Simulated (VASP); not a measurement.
Runs of VASP 6.6.1 on Zn. The structure is that of space group Fd-3m (No. 227), or close to it. The cells are those of the table. This isn't the form of Zn at room conditions, which is hcp.

```csv
cell,gap on the mesh (eV),pressure (GPa)
"a = 3.613 Å, angles 60.0°, 2 atoms",none,20.4
"a = 2.963 Å, angles 60.0°, 2 atoms",none,282.2
"a = 3.926 Å, angles 60.0°, 2 atoms",none,0.4
"a = 3.116 Å, angles 60.0°, 2 atoms",none,(b)
"a = 3.274 Å, angles 60.0°, 2 atoms",none,(a)
```

Alike in all rows: task single point; level LDA; potentials or basis VASP PAW LDA potentials, release 64 (Zn); no spin polarisation; k mesh 13 × 13 × 13; cutoff (eV) 500; smearing fermi-dirac 0.1 eV.

Q: Fill in the values left out.

A: (a) 90.3; (b) 163.2.

Caveats: the cell stands under pressure (at least some runs).

A gap of «none» marks levels without a gap at the run's occupations.

Time and hardware: 5 timed runs behind this (LDA single point; inputs of 2 atoms) took 16 to 65 s of wall time each (median 25 s), on one MPI rank of Intel Xeon (Emerald Rapids) or Intel Xeon 8481C. The hosts were shared with other jobs, which can slow a run.
